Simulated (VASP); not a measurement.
A run of VASP 6.6.1 is set up as follows.

File INCAR:

```
SYSTEM = SiTe7
PREC     = Accurate       ! precision mode
ENCUT    = 500            ! plane-wave cutoff, eV
EDIFF    = 1E-6           ! SCF threshold, eV
ISMEAR   = 0              ! smearing method
SIGMA    = 0.2            ! smearing width, eV
LREAL    = .FALSE.        ! projectors in reciprocal space
LASPH    = .TRUE.         ! aspherical terms in the spheres
NELM     = 120            ! most SCF steps
ALGO     = Normal         ! electronic algorithm
ISIF     = 2              ! what is computed and relaxed
LWAVE    = .FALSE.        ! write WAVECAR
LCHARG   = .FALSE.        ! write CHGCAR
GGA      = PE             ! functional
NBANDS   = 33             ! bands
GGA_COMPAT= .FALSE.
```

File KPOINTS:

```
regular mesh
0
G
  3 3 2
  0 0 0
```

Contents of POSCAR:

```
SiTe7
1.0
    6.4248811498      0.0000000031      0.0000000000
   -3.2124405776      5.5641102905      0.0000000000
    0.0000000000      0.0000000000      6.3775454025
Si Te
1 7
Direct
    0.0000000000      0.0000000000      0.0000000000
    0.5000000000      0.0000000000      0.7577524635
    0.0000000000      0.5000000000      0.7577524635
    0.5000000000      0.5000000000      0.7577524635
    0.0000000000      0.5000000000      0.2422475365
    0.5000000000      0.0000000000      0.2422475365
    0.5000000000      0.5000000000      0.2422475365
    0.0000000000      0.0000000000      0.5000000000
```

Potentials or basis: VASP PAW PBE potentials, release 64 (Si, Te).

Command:

```sh
$ cat potpaw_PBE.64/Si/POTCAR potpaw_PBE.64/Te/POTCAR > POTCAR
$ mpirun -np 1 vasp_std > vasp.out
```

(1) Predict the largest force.

(2) Estimate the pressure.

(3) What does it give for the band gap on the k mesh?

## Answers

(1) 0.004 eV/Å.

(2) -0.1 GPa.

(3) zero (bands 23 and 24 overlap by 1.31 eV).

Caveat: the k points lie up to 0.49 Å⁻¹ apart, too coarse for converged energies and pressures of a metal; spin-orbit coupling is left out, which moves the levels of the heavy elements.

The PBE single point behind this (8 atoms in its input) took 54 s of wall time on one MPI rank of Intel Xeon 8481C. The host was shared with other jobs, which can slow a run.
